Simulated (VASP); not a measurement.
# Ni3O4 (Cmmm) in VASP: notebook, part 2 of 2

VASP 6.6.1.

### 3 Single point, PBEsol (strain -0.030 along x and y, +0.015 along z)

INCAR reads:

```
  PREC = Accurate
  ENCUT = 700
  EDIFF = 1E-6
  ISMEAR = 0
  SIGMA = 0.15
  LREAL = F
  LASPH = T
  NELM = 120
  ALGO = Normal
  ISIF = 2
  LWAVE = F
  LCHARG = T
  GGA = PS
  LELF = T
  LVHAR = T
  NBANDS = 48
  GGA_COMPAT = F
```

KPOINTS reads:

```
regular mesh
0
Gamma
  8 8 14
```

POSCAR reads:

```
Ni3O4
1.0
    2.8365053875     -3.8061089693      0.0000000000
    2.8365053875      3.8061089693      0.0000000000
    0.0000000000      0.0000000000      2.8899735647
Ni O
3 4
Direct
    0.5000000000      0.0000000000      0.5000000000
    0.0000000000      0.5000000000      0.5000000000
    0.0000000000      0.0000000000      0.0000000000
    0.7878888826      0.7878888826      0.5000000000
    0.2121111174      0.2121111174      0.5000000000
    0.2371644473      0.7628355527      0.0000000000
    0.7628355527      0.2371644473      0.0000000000
```

Potentials or basis: VASP PAW PBE potentials, release 64 (Ni_sv_GW, O).

Command:

```sh
$ cat potpaw_PBE.64/Ni_sv_GW/POTCAR potpaw_PBE.64/O/POTCAR > POTCAR
$ mpirun -np 1 vasp_std > vasp.out
```

OUTCAR:

```text
PREC = Accurate
   ENCUT = 700
   EDIFF = 1E-6
   ISMEAR = 0
   LREAL = F
   LASPH = T
   NELM = 120
   ISIF = 2
   GGA = PS

 ion  position               nearest neighbor table
   1  0.500  0.000  0.500-   4 1.92   5 1.92   6 2.03   7 2.03   6 2.03   7 2.03
   2  0.000  0.500  0.500-   4 1.92   5 1.92   6 2.03   7 2.03   6 2.03   7 2.03
   3  0.000  0.000  0.000-   6 1.81   7 1.81   4 1.88   5 1.88   4 1.88   5 1.88
   4  0.788  0.788  0.500-   3 1.88   3 1.88   1 1.92   2 1.92
   5  0.212  0.212  0.500-   3 1.88   3 1.88   1 1.92   2 1.92
   6  0.237  0.763  0.000-   3 1.81   2 2.03   1 2.03   1 2.03   2 2.03
   7  0.763  0.237  0.000-   3 1.81   2 2.03   1 2.03   1 2.03   2 2.03

  LATTYP: Found a base centered orthorhombic cell.
 ALAT       =     5.6730107750
 B/A-ratio  =     1.3418303332
 C/A-ratio  =     0.5094250089

  Lattice vectors:

 A1 = (   2.8365053875,  -3.8061089693,   0.0000000000)
 A2 = (   2.8365053875,   3.8061089693,   0.0000000000)
 A3 = (   0.0000000000,   0.0000000000,   2.8899735647)

Analysis of symmetry for initial positions (statically):
=====================================================================
 Subroutine PRICEL returns:
 Original cell was already a primitive cell.

 Routine SETGRP: Setting up the symmetry group for a
 base centered orthorhombic supercell.

 Subroutine GETGRP returns: Found  8 space group operations
 (whereof  8 operations were pure point group operations)
 out of a pool of  8 trial point group operations.

The static configuration has the point symmetry D_2h.

Analysis of symmetry for dynamics (positions and initial velocities):
=====================================================================
 Subroutine PRICEL returns:
 Original cell was already a primitive cell.

 Routine SETGRP: Setting up the symmetry group for a
 base centered orthorhombic supercell.

 Subroutine GETGRP returns: Found  8 space group operations
 (whereof  8 operations were pure point group operations)
 out of a pool of  8 trial point group operations.

The dynamic configuration has the point symmetry D_2h.

 Subroutine INISYM returns: Found  8 space group operations
 (whereof  8 operations are pure point group operations),
 and found     1 'primitive' translations

----------------------------------------------------------------------------------------

                                     Primitive cell

  volume of cell :      62.4006

  direct lattice vectors                    reciprocal lattice vectors
     2.836505387 -3.806108969  0.000000000     0.176273242 -0.131367757  0.000000000
     2.836505387  3.806108969  0.000000000     0.176273242  0.131367757  0.000000000
     0.000000000  0.000000000  2.889973565     0.000000000  0.000000000  0.346023926

  length of vectors
     4.746812436  4.746812436  2.889973565     0.219840268  0.219840268  0.346023926

  position of ions in fractional coordinates (direct lattice)
     0.500000000  1.000000000  0.500000000
     1.000000000  0.500000000  0.500000000
     0.000000000  0.000000000  0.000000000
     0.787888883  0.787888883  0.500000000
     0.212111117  0.212111117  0.500000000
[... 31 lines left out ...]
  Shift w.r.t. Gamma in fractional coordinates (k-lattice)
     0.000000000  0.000000000  0.000000000

 Subroutine IBZKPT returns following result:
 ===========================================

 Found    168 irreducible k-points:

 Following reciprocal coordinates:
            Coordinates               Weight
  0.000000  0.000000  0.000000      1.000000
  0.125000 -0.000000  0.000000      4.000000
  0.250000 -0.000000  0.000000      4.000000
  0.375000 -0.000000  0.000000      4.000000
  0.500000 -0.000000  0.000000      2.000000
  0.125000  0.125000  0.000000      2.000000
[... 16 lines left out ...]
  0.125000 -0.000000  0.071429      8.000000
  0.250000 -0.000000  0.071429      8.000000
 [... further k-points ...]
   k-points           NKPTS =    168   k-points in BZ     NKDIM =    168   number of bands    NBANDS=     48
   number of dos      NEDOS =    301   number of ions     NIONS =      7
   total plane-waves  NPLWV =  49392
   dimension x,y,z NGX =    42 NGY =   42 NGZ =   28
   dimension x,y,z NGXF=    84 NGYF=   84 NGZF=   56
   ions per type =               3   4
   NGX,Y,Z   is equivalent  to a cutoff of  14.71, 14.71, 16.11 a.u.
   NGXF,Y,Z  is equivalent  to a cutoff of  29.42, 29.42, 32.21 a.u.
 SYSTEM =  unknown system
   PREC   = accura    normal or accurate (medium, high low for compatibility)
   ISTART =      0    job   : 0-new  1-cont  2-samecut
   ICHARG =      2    charge: 1-file 2-atom 10-const
   ISPIN  =      1    spin polarized calculation?
   LNONCOLLINEAR =      F non collinear calculations
   LSORBIT =      F    spin-orbit coupling
   LASPH  =      T    aspherical Exc in radial PAW
   ENCUT  =  700.0 eV  51.45 Ry    7.17 a.u.  10.24 10.24  6.23*2*pi/ulx,y,z
   NELM   =    120;   NELMIN=  2; NELMDL= -5     # of ELM steps
   EDIFF  = 0.1E-05   stopping-criterion for ELM
   LREAL  =      F    real-space projection
[... 7 lines left out ...]
   TEBEG  =    0.0;   TEEND  =   0.0 temperature during run
   PSTRESS=    0.0 pullay stress
   NELECT =      78.0000    total number of electrons
   NUPDOWN=      -1.0000    fix difference up-down
   EMIN   =  10.00;   EMAX   =-10.00  energy-range for DOS
   EFERMI =   0.00;   METHOD = LEGACY
   ISMEAR =     0;   SIGMA  =   0.15  broadening in eV -4-tet -1-fermi 0-gaus
   EFERMI_NEDOS =   21; number of points for ismear=-14 and -15
   IALGO  =     38    algorithm
   IMIX   =      4    mixing-type and parameters
     AMIX     =   0.40;   BMIX     =  1.00
     AMIX_MAG =   1.60;   BMIX_MAG =  1.00
  volume/ion in A,a.u.               =       8.91        60.16
  Fermi-wavevector in a.u.,A,eV,Ry     =   1.763505  3.332542 42.313457  3.109951
  Thomas-Fermi vector in A             =   2.831668
   LORBIT       =      0    0 simple, 1 ext, 2 COOP (PROOUT), +10 PAW based schemes
   GGA     = PS    functional components
   LHFCALC =     F    Hartree Fock is set to
   AEXX    =    0.0000 exact exchange contribution
   IVDW    =     0    specifies the selected vdW correction
   LEPSILON=     F    determine dielectric tensor
   LRPA    =     F    only Hartree local field effects (RPA)
 non-spin polarized calculation
 Gauss-broadening in eV      SIGMA  =   0.15
  energy-cutoff  :      700.00
  volume of cell :       62.40
 maximum number of plane-waves:      2656
 NGX is ok and might be reduce to    42
   NGX = 21   NGY = 21   NGZ = 13

 number of electron      77.9999973 magnetization

 Free energy of the ion-electron system (eV)
  ---------------------------------------------------
  ext. energy  EPLUGINS =         0.00000000
  ---------------------------------------------------
  free energy    TOTEN  =       -46.95932514 eV

  energy without entropy =      -46.90500608  energy(sigma->0) =      -46.93216561

 E-fermi :   6.3670     XC(G=0): -12.8478

 val. band max:        6.3662219570   @ k =  -0.3750   0.2500   0.2857
 cond. band min:       6.3689224353   @ k =   0.3750   0.3750   0.2143
 fundamental gap:      0.0027004783
 Fermi energy:         6.3670134762

 k-point     1 :       0.0000    0.0000    0.0000
  band No.  band energies     occupation
      1     -98.4962      2.00000
      2     -96.8232      2.00000
      3     -96.8214      2.00000
      4     -59.2071      2.00000
      5     -59.0364      2.00000
      6     -58.8353      2.00000
[... 1213 lines left out ...]
     47      16.2709      0.00000
     48      18.0447      0.00000

 [... further k-points ...]

------------------------ aborting loop because EDIFF is reached ----------------------------------------

  FORCE on cell =-STRESS in cart. coord.  units (eV):
  Direction    XX          YY          ZZ          XY          YZ          ZX
  --------------------------------------------------------------------------------------
  -------------------------------------------------------------------------------------
  Total        3.9304254      6.3440102      2.4072247      0.0000000      0.0000000      0.0000000
  in kB      100.9163298    162.8867501     61.8071220      0.0000000      0.0000000      0.0000000
  external PRESSURE =     108.5367340 kB  Pullay stress =       0.0000000 kB

 VOLUME and BASIS-vectors are now :
 -----------------------------------------------------------------------------
  energy-cutoff  :      700.00
  volume of cell :       62.40
      direct lattice vectors                 reciprocal lattice vectors
     2.836505387 -3.806108969  0.000000000     0.176273242 -0.131367757  0.000000000
     2.836505387  3.806108969  0.000000000     0.176273242  0.131367757  0.000000000
     0.000000000  0.000000000  2.889973565     0.000000000  0.000000000  0.346023926

 POSITION                                       TOTAL-FORCE (eV/Angst)
 -----------------------------------------------------------------------------------
      1.41825     -1.90305      1.44499         0.000000      0.000000      0.000000
      1.41825      1.90305      1.44499         0.000000      0.000000      0.000000
      0.00000      0.00000      0.00000         0.000000      0.000000      0.000000
      4.46970      0.00000      1.44499        -0.487664      0.000000      0.000000
      1.20331      0.00000      1.44499         0.487664      0.000000      0.000000
      2.83651      2.00076      0.00000         0.000000     -0.783868      0.000000
      2.83651     -2.00076      0.00000         0.000000      0.783868      0.000000
 -----------------------------------------------------------------------------------
    total drift:                                0.000000      0.000000     -0.000000

  FREE ENERGIE OF THE ION-ELECTRON SYSTEM (eV)
  ---------------------------------------------------
  free  energy   TOTEN  =       -46.9593251365 eV

  energy  without entropy=      -46.9050060776  energy(sigma->0) =      -46.93216561
```

It took 31 min on 1 thread of Intel Xeon Platinum 8488C (Sapphire Rapids), shared host; peak memory 0.72 GiB.

Results:

* Free energy: -46.9593 eV
* Pressure: 10.9 GPa
* Largest force: 0.784 eV/Å
* Band gap on the k mesh: zero (bands 39 and 40 overlap by 0.37 eV)

Forces in eV/Å, atoms in the order of the input:
```
Ni   0.000  0.000  0.000
Ni   0.000  0.000  0.000
Ni   0.000  0.000  0.000
O   -0.488  0.000  0.000
O    0.488  0.000  0.000
O    0.000 -0.784  0.000
O    0.000  0.784  0.000
```

Levels at points of the mesh, in eV from the Fermi level:
```csv
k point,band 35,band 36,band 37,band 38,band 39,band 40,band 41,band 42,band 43,band 44
"(0.00, 0.00, 0.00)",-1.57,-1.55,-1.18,-0.93,-0.76,0.82,1.04,1.46,1.88,4.05
"(0.50, 0.00, 0.00)",-1.23,-1.13,-1.04,0.04,0.16,0.17,0.30,0.81,0.85,6.42
"(0.50, 0.50, 0.00)",-1.22,-1.21,-0.89,-0.83,-0.28,-0.08,-0.04,0.64,1.33,7.56
"(0.00, 0.00, 0.50)",-1.23,-1.11,-0.94,-0.63,-0.24,0.13,0.19,0.21,1.27,8.59
"(0.50, 0.00, 0.50)",-1.24,-1.06,-1.02,0.05,0.12,0.17,0.17,0.61,0.69,9.21
"(0.50, 0.50, 0.50)",-1.11,-1.07,-1.05,-0.94,-0.73,0.58,0.94,1.40,1.87,7.23
```

Caveat: the cell differs from its parent crystal (strain -0.030 along x and y, +0.015 along z); the stress differs along the axes, from 6 to 16 GPa; the PAW data sets were made with another functional, which shifts forces and pressure a little; the run has no spin polarisation; semilocal functionals often make such compounds metallic where correlation or magnetic order opens a gap, which also shifts bond lengths. Spin polarisation is off, so any magnetic state and its effect on volume and gap are missing.
